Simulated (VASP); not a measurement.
Crystal: Ho2As.

```xyz
3
Lattice="5.1441 0.0000 0.0000 -2.5721 4.4549 0.0000 0.0000 0.0000 3.1149" Properties=species:S:1:pos:R:3 pbc="T T T"
Ho    0.0000    2.9699    1.5575
Ho    2.5721    1.4850    1.5575
As    0.0000    0.0000    0.0000
```

The cell was generated, and may not be a known phase.

| Property | Result |
| --- | --- |
| Program | VASP 6.6.1 |
| Task | relaxation of cell and atoms |
| Functional | PBE |
| Potentials or basis | VASP PAW PBE potentials, release 64 (Ho, As) |
| Cutoff | 690 eV |
| k mesh | 6 × 6 × 6 |
| Occupations | gaussian, width 0.1 eV |
| Spin | no spin polarisation |

At the start: pressure -3.6 GPa; volume 23.79 Å³/atom.

How do energy, volume and symmetry change on relaxing?

Over 7 steps the energy falls by 123.3 meV/atom and the volume is 21.33 Å³/atom (-10.4 %); space group P6/mmm (No. 191, to 0.1 Å) before and after.

Step by step:
```csv
step,energy change (eV),largest force (eV/Å),pressure (GPa),volume (Å³)
1,0.0000,0.0000,-3.58,71.38
2,-0.2535,0.0000,-1.43,65.92
3,-0.3210,0.0000,0.91,62.59
4,-0.3245,0.0000,1.91,61.51
5,-0.3564,0.0000,0.33,63.27
6,-0.3650,0.0000,-0.75,64.64
7,-0.3699,0.0000,-0.16,63.98
```

Final structure:
```
Ho As
1.0
     4.63177    0.00000    0.00000
    -2.31589    4.01123    0.00000
     0.00000    0.00000    3.44383
Ho As
2 1
Cartesian
  0.0000 2.6742 1.7219
  2.3159 1.3371 1.7219
  0.0000 0.0000 0.0000
```

Caveat: semilocal functionals describe open f shells poorly, which spoils levels, moments and volumes.

Time and hardware: the PBE cell relaxation behind this (3 atoms in its input) needed 33 min of wall time on 4 MPI ranks of AMD EPYC 7R43 (Zen 3). Command: `mpirun -np 4 vasp_std > vasp.out`. The host was shared, so the time is rough.
